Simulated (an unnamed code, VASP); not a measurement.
Zn in VASP and in the unnamed code

File INCAR:

```
SYSTEM = Zn
PREC = Accurate
ENCUT = 520
EDIFF = 1E-6
ISMEAR = 0
SIGMA = 0.15
LREAL = .False.
LASPH = .True.
NELM = 80
ALGO = Fast
ISIF = 2
LWAVE = .False.
LCHARG = .False.
GGA = PE
NBANDS = 19
```

Contents of KPOINTS:

```
Automatic mesh
0
Gamma
  24 24 10
  0 0 0
```

POSCAR

```
Zn
1.0
    2.6248260824      0.0000000000      0.0000000000
   -1.3124130412      2.2731660679      0.0000000000
    0.0000000000      0.0000000000      4.8724995000
Zn
2
Direct
    0.3333333333      0.6666666667      0.2500000000
    0.6666666667      0.3333333333      0.7500000000
```

Input for the unnamed code:

```yaml
crystal:
  lattice:
    - [2.6248260824, 0.0, 0.0]
    - [-1.3124130412, 2.2731660679, 0.0]
    - [0.0, 0.0, 4.8724995]
  atoms:
    - { symbol: Zn, position: [0.3333333333, 0.6666666667, 0.25] }
    - { symbol: Zn, position: [0.6666666667, 0.3333333333, 0.75] }
basis:
  ecutwfc: 420
kpoints:
  mp_grid: { grid: [24, 24, 10] }
hamiltonian:
  xc: pbe
scf:
  occupations: { method: gaussian, width: 0.15 }
output:
  forces: true
  stress: true
  eigenvalues: true
```

Change from the starting cell: strain -0.015 along x and y, -0.015 along z, atoms carried along.

Alike in both runs: task single point; functional PBE; k mesh 24 × 24 × 10; occupations gaussian, width 0.15 eV; no spin polarisation.

```csv
,VASP,unnamed code
version,VASP 6.6.1,unnamed code
potentials or method,"VASP PAW PBE potentials, release 64 (Zn)","scalar-relativistic, plane waves, PAW"
plane-wave cutoff (eV),520,420
valence electrons in the cell,24,24
```

The unnamed code gave:

| Quantity | Value |
| --- | --- |
| gap on the k mesh at the Fermi level (eV) | none |
| pressure (GPa) | 3.4 |
| traceless stress, the component that is largest in VASP (GPa) | 0.57 |

**Question.** Which values does VASP return?

**Answer.** gap on the k mesh at the Fermi level (eV): none; pressure (GPa): 4.0; traceless stress, the component that is largest in VASP (GPa): 0.41.

A gap of «none» marks a metal or a gap that the smearing closes.

Time and hardware:

|  | VASP | unnamed code |
| --- | --- | --- |
| wall time | not given | 8.1 s |
| run on | 1 core | 1 thread |
| processor | Intel Xeon Platinum 8375C (Ice Lake) | Arm Neoverse V1 |
| launch command | `mpirun -np 1 vasp_std > vasp.out` | `dft run input.yaml --threads 1 --pin off --max-ram 2560MiB --backend cpu --events-out ev --progress --plain --runs-dir out` |

Each run was timed once on a host shared with other jobs, which can slow it. A time includes anything else that the run computed. The unnamed code was a development build. These times show the scale of the cost.
